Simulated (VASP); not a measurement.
# SiGe (Pmma) in VASP: further runs

Runs on SiGe. Level: PBE. Tasks: single point.

All numbers are computed with VASP 6.6.1; they aren't measurements. Logs are shortened: lines on timing, memory, paths and dates and some standing lists are left out, and cuts for length are marked.

## (1) The cell of the first run

It takes space group Pmma (No. 51, orthorhombic). Conventional cell: a = 3.925 Å, b = 3.931 Å, c = 5.537 Å, α = 90.00°, β = 90.00°, γ = 90.00°. Within 3.1 Å of Si (site symmetry mm2) lie 2 Si at 2.37 Å and 2 Ge at 2.40 Å. Within 3.2 Å of Ge (site symmetry mm2) lie 2 Si at 2.40 Å and 2 Ge at 2.44 Å.

## (2) Single point, PBE

Input file INCAR:

```
SYSTEM = SiGe
PREC     = Accurate       ! precision mode
ENCUT    = 500            ! plane-wave cutoff, eV
EDIFF    = 1E-6           ! SCF threshold, eV
ISMEAR   = 0              ! smearing method
SIGMA    = 0.01           ! smearing width, eV
LREAL    = .FALSE.        ! projectors in reciprocal space
LASPH    = .TRUE.         ! aspherical terms in the spheres
NELM     = 120            ! most SCF steps
ALGO     = Normal         ! electronic algorithm
ISIF     = 2              ! what is computed and relaxed
LWAVE    = .FALSE.        ! write WAVECAR
LCHARG   = .FALSE.        ! write CHGCAR
GGA      = PE             ! functional
ISYM     = 0            
NBANDS   = 26             ! bands
GGA_COMPAT= .FALSE.
```

Input file KPOINTS:

```
regular mesh
0
G
  4 4 4
  0 0 0
```

Input file POSCAR:

```
SiGe
1.0
    3.9252813522      0.0000000000      0.0000000000
    0.0000000000      3.9305886222      0.0000000000
    0.0000000000      0.0000000000      5.5368564565
Si Ge
2 2
Direct
    0.7500000000      0.0000000000      0.8799877307
    0.2500000000      0.0000000000      0.1200122693
    0.2500000000      0.5000000000      0.3693836835
    0.7500000000      0.5000000000      0.6306163165
```

Potentials or basis: VASP PAW PBE potentials, release 64 (Si, Ge_d).

Run with:

```bash
$ cat potpaw_PBE.64/Si/POTCAR potpaw_PBE.64/Ge_d/POTCAR > POTCAR
$ mpirun -np 1 vasp_std > vasp.out
```

OUTCAR:

```text
SYSTEM = SiGe
   PREC = Accurate
   ENCUT = 500
   EDIFF = 1E-6
   ISMEAR = 0
   LREAL = .FALSE.
   LASPH = .TRUE.
   NELM = 120
   ISIF = 2
   GGA = PE
   ISYM = 0

 ion  position               nearest neighbor table
   1  0.750  0.000  0.880-   2 2.37   2 2.37   4 2.40   4 2.40
   2  0.250  0.000  0.120-   1 2.37   1 2.37   3 2.40   3 2.40
   3  0.250  0.500  0.369-   2 2.40   2 2.40   4 2.44   4 2.44
   4  0.750  0.500  0.631-   1 2.40   1 2.40   3 2.44   3 2.44

IMPORTANT INFORMATION: All symmetrisations will be switched off!
NOSYMM: (Re-)initialisation of all symmetry stuff for point group C_1.

----------------------------------------------------------------------------------------

                                     Primitive cell

  volume of cell :      85.4263

  direct lattice vectors                    reciprocal lattice vectors
     3.925281352  0.000000000  0.000000000     0.254758808  0.000000000  0.000000000
     0.000000000  3.930588622  0.000000000     0.000000000  0.254414821  0.000000000
     0.000000000  0.000000000  5.536856456     0.000000000  0.000000000  0.180607897

  length of vectors
     3.925281352  3.930588622  5.536856456     0.254758808  0.254414821  0.180607897

  position of ions in fractional coordinates (direct lattice)
     0.750000000  0.000000000  0.879987731
     0.250000000  0.000000000  0.120012269
     0.250000000  0.500000000  0.369383683
     0.750000000  0.500000000  0.630616317

  ion indices of the primitive-cell ions
   primitive index   ion index
                 1           1
                 2           2
                 3           3
                 4           4

----------------------------------------------------------------------------------------

 KPOINTS: regular mesh

Automatic generation of k-mesh.
 Grid dimensions read from file:
 generate k-points for:    4    4    4

 Generating k-lattice:

  Cartesian coordinates                     Fractional coordinates (reciprocal lattice)
     0.063689702  0.000000000  0.000000000     0.250000000  0.000000000  0.000000000
     0.000000000  0.063603705  0.000000000     0.000000000  0.250000000  0.000000000
     0.000000000  0.000000000  0.045151974     0.000000000  0.000000000  0.250000000

  Length of vectors
     0.063689702  0.063603705  0.045151974

  Shift w.r.t. Gamma in fractional coordinates (k-lattice)
     0.000000000  0.000000000  0.000000000

 Subroutine IBZKPT returns following result:
 ===========================================

[... 48 lines left out ...]
   LREAL  =      F    real-space projection
   EDIFFG = 0.1E-04   stopping-criterion for IOM
   NSW    =      0    number of steps for IOM
   IBRION =     -1    ionic relax: 0-MD 1-quasi-New 2-CG
   NFREE  =      0    steps in history (QN), initial steepest desc. (CG)
   ISIF   =      2    stress and relaxation
   ISYM   =      0    0-nonsym 1-usesym 2-fastsym
   POTIM  = 0.5000    time-step for ionic-motion
   TEBEG  =    0.0;   TEEND  =   0.0 temperature during run
   PSTRESS=    0.0 pullay stress
   NELECT =      36.0000    total number of electrons
   NUPDOWN=      -1.0000    fix difference up-down
   EMIN   =  10.00;   EMAX   =-10.00  energy-range for DOS
   EFERMI =   0.00;   METHOD = LEGACY
   ISMEAR =     0;   SIGMA  =   0.01  broadening in eV -4-tet -1-fermi 0-gaus
   EFERMI_NEDOS =   21; number of points for ismear=-14 and -15
   IALGO  =     38    algorithm
   IMIX   =      4    mixing-type and parameters
     AMIX     =   0.40;   BMIX     =  1.00
     AMIX_MAG =   1.60;   BMIX_MAG =  1.00
  volume/ion in A,a.u.               =      21.36       144.12
  Fermi-wavevector in a.u.,A,eV,Ry     =   1.227378  2.319409 20.496599  1.506458
  Thomas-Fermi vector in A             =   2.362344
   LORBIT       =      0    0 simple, 1 ext, 2 COOP (PROOUT), +10 PAW based schemes
   GGA     = PE    functional components
   LHFCALC =     F    Hartree Fock is set to
   AEXX    =    0.0000 exact exchange contribution
   IVDW    =     0    specifies the selected vdW correction
   LEPSILON=     F    determine dielectric tensor
   LRPA    =     F    only Hartree local field effects (RPA)
 non-spin polarized calculation
 Gauss-broadening in eV      SIGMA  =   0.01
  energy-cutoff  :      500.00
  volume of cell :       85.43
 maximum number of plane-waves:      2212
 NGX is ok and might be reduce to    30
   NGX = 15   NGY = 15   NGZ = 21

 number of electron      36.0000026 magnetization

 Free energy of the ion-electron system (eV)
  ---------------------------------------------------
  ext. energy  EPLUGINS =         0.00000000
  ---------------------------------------------------
  free energy    TOTEN  =       -19.64734348 eV

  energy without entropy =      -19.64734348  energy(sigma->0) =      -19.64734348

 E-fermi :   5.4651     XC(G=0):  -9.6724

 val. band max:        5.4209912153   @ k =   0.0000   0.0000   0.0000
 cond. band min:       5.7932211762   @ k =   0.0000   0.5000   0.5000
 fundamental gap:      0.3722299609
 Fermi energy:         5.4651065751

 k-point     1 :       0.0000    0.0000    0.0000
  band No.  band energies     occupation
      1     -19.1666      2.00000
      2     -19.0759      2.00000
      3     -19.0695      2.00000
      4     -19.0302      2.00000
      5     -19.0234      2.00000
      6     -18.9738      2.00000
[... 685 lines left out ...]
     25      11.3627      0.00000
     26      12.0063      0.00000

 [... further k-points ...]

------------------------ aborting loop because EDIFF is reached ----------------------------------------

  FORCE on cell =-STRESS in cart. coord.  units (eV):
  Direction    XX          YY          ZZ          XY          YZ          ZX
  --------------------------------------------------------------------------------------
  -------------------------------------------------------------------------------------
  Total        1.3435410      1.3687621      0.6977831      0.0000021     -0.0000005      0.0000181
  in kB       25.1982206     25.6712430     13.0869788      0.0000388     -0.0000100      0.0003402
  external PRESSURE =      21.3188141 kB  Pullay stress =       0.0000000 kB

 VOLUME and BASIS-vectors are now :
 -----------------------------------------------------------------------------
  energy-cutoff  :      500.00
  volume of cell :       85.43
      direct lattice vectors                 reciprocal lattice vectors
     3.925281352  0.000000000  0.000000000     0.254758808  0.000000000  0.000000000
     0.000000000  3.930588622  0.000000000     0.000000000  0.254414821  0.000000000
     0.000000000  0.000000000  5.536856456     0.000000000  0.000000000  0.180607897

 POSITION                                       TOTAL-FORCE (eV/Angst)
 -----------------------------------------------------------------------------------
      2.94396      0.00000      4.87237         0.000003     -0.000003      0.087651
      0.98132      0.00000      0.66449        -0.000000     -0.000000     -0.087554
      0.98132      1.96529      2.04522        -0.000003      0.000002     -0.089713
      2.94396      1.96529      3.49163         0.000000      0.000001      0.089615
 -----------------------------------------------------------------------------------
    total drift:                               -0.000006      0.000003     -0.000171

  FREE ENERGIE OF THE ION-ELECTRON SYSTEM (eV)
  ---------------------------------------------------
  free  energy   TOTEN  =       -19.6473434806 eV

  energy  without entropy=      -19.6473434806  energy(sigma->0) =      -19.64734348
```

stdout:

```text
POSCAR found type information on POSCAR SiGe
 POSCAR found :  2 types and       4 ions
 scaLAPACK will be used
 LDA part: xc-table for (Slater+PW92), standard interpolation
 POSCAR, INCAR and KPOINTS ok, starting setup
 FFT: planning ... GRIDC
 FFT: planning ... GRID_SOFT
 FFT: planning ... GRID
 WAVECAR not read
 entering main loop
```

It took 52 s on 1 thread of Intel Xeon 8481C, shared host; peak memory 0.22 GiB.

What came out:

```yaml
Free_energy: -19.6473 eV
Pressure: 2.1 GPa
Largest_force: 0.090 eV/Å
Band_gap_on_the_k_mesh: 0.37 eV (least direct gap 0.58 eV)
```

Forces in eV/Å, atoms in the order of the input:
```
Si   0.000  0.000  0.088
Si   0.000  0.000 -0.088
Ge   0.000  0.000 -0.090
Ge   0.000  0.000  0.090
```

Stress tensor (GPa, compression positive):
```
2.52 0.00 0.00
0.00 2.57 0.00
0.00 0.00 1.31
```

Caveat: semilocal functionals underestimate gaps, and a narrow one can read as zero. A k mesh can miss the band edges.

[end of part 1 of 2]
